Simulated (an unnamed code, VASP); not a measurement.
# ZnO in VASP and in the unnamed code

File INCAR:

```
SYSTEM = ZnO
PREC     = Accurate       ! precision mode
ENCUT    = 600            ! plane-wave cutoff, eV
EDIFF    = 1E-6           ! SCF threshold, eV
ISMEAR   = -1             ! smearing method
SIGMA    = 0.05           ! smearing width, eV
LREAL    = .False.        ! projectors in reciprocal space
LASPH    = .True.         ! aspherical terms in the spheres
NELM     = 120            ! most SCF steps
ALGO     = Normal         ! electronic algorithm
ISIF     = 2              ! what is computed and relaxed
LWAVE    = .False.        ! write WAVECAR
LCHARG   = .False.        ! write CHGCAR
GGA      = PE             ! functional
NBANDS   = 26             ! bands
GGA_COMPAT= .False.
```

The input KPOINTS:

```
Automatic mesh
0
Gamma
  3 3 2
  0 0 0
```

POSCAR

```
ZnO
1.0
    3.2493080000      0.0000000000      0.0000000000
   -1.6246540000      2.8139832727      0.0000000000
    0.0000000000      0.0000000000      5.2057090000
Zn O
2 2
Direct
    0.6666666667      0.3333333333      0.0000000000
    0.3333333333      0.6666666667      0.5000000000
    0.3333333333      0.6666666667      0.8790100000
    0.6666666667      0.3333333333      0.3790100000
```

Contents of input.yaml:

```yaml
crystal:
  lattice:
    - [3.249308, 0.0, 0.0]
    - [-1.624654, 2.8139832727, 0.0]
    - [0.0, 0.0, 5.205709]
  atoms:
    - { symbol: Zn, position: [0.6666666667, 0.3333333333, 0.0] }
    - { symbol: Zn, position: [0.3333333333, 0.6666666667, 0.5] }
    - { symbol: O, position: [0.3333333333, 0.6666666667, 0.87901] }
    - { symbol: O, position: [0.6666666667, 0.3333333333, 0.37901] }
hamiltonian:
  xc: pbe
  pseudopotentials: { kind: paw }
kpoints:
  mp_grid: { grid: [3, 3, 2] }
scf:
  occupations: { method: fermi_dirac, width: 0.05 }
output:
  forces: true
  stress: true
  eigenvalues: true
```

Alike in both runs: task single point; functional PBE; k mesh 3 × 3 × 2; occupations fermi-dirac, width 0.05 eV; no spin polarisation.

|  | VASP | unnamed code |
| --- | --- | --- |
| version | VASP 6.6.1 | unnamed code |
| potentials or method | VASP PAW PBE potentials, release 64 (Zn, O) | unnamed-code PAW |
| plane-wave cutoff (eV) | 600 | 420 |
| valence electrons in the cell | 36 | 36 |

```csv
,VASP,unnamed code,unnamed code less VASP
gap on the k mesh at the Fermi level (eV),0.76,0.78,+0.014
least direct gap on the mesh (eV),0.76,0.78,+0.014
pressure (GPa),6.0,5.1,-0.91
"traceless stress, the component that is largest in VASP (GPa)",0.35,0.36,+0.003
rms of the force components (eV/Å),0.032,0.030,-0.0024
```

Atom by atom the forces differ by 0.002 eV/Å (rms over components).

The k mesh is coarse, so the values compare programs but aren't converged. Noted on the unnamed code's run: odd divisions of the mesh miss points on the zone boundary, where band edges often lie, so the gap on the mesh can be too wide.

Cost of the runs:

|  | VASP | unnamed code |
| --- | --- | --- |
| wall time | not given | 1.2 s |
| run on | 1 core | 2 threads |
| processor | Intel Xeon Platinum 8259CL (Skylake/Cascade Lake) | Intel Xeon at 2.5 GHz (Skylake/Cascade Lake) |
| launch command | `mpirun -np 1 vasp_std > vasp.out` | `dft run input.yaml --threads 2 --pin off --max-ram 5120MiB --backend cpu --events-out ev --progress --plain --runs-dir out` |

Each run was timed once on a shared host, so it is rough. A time includes anything else that the run computed. The unnamed code was a development build. These times show the scale of the cost.
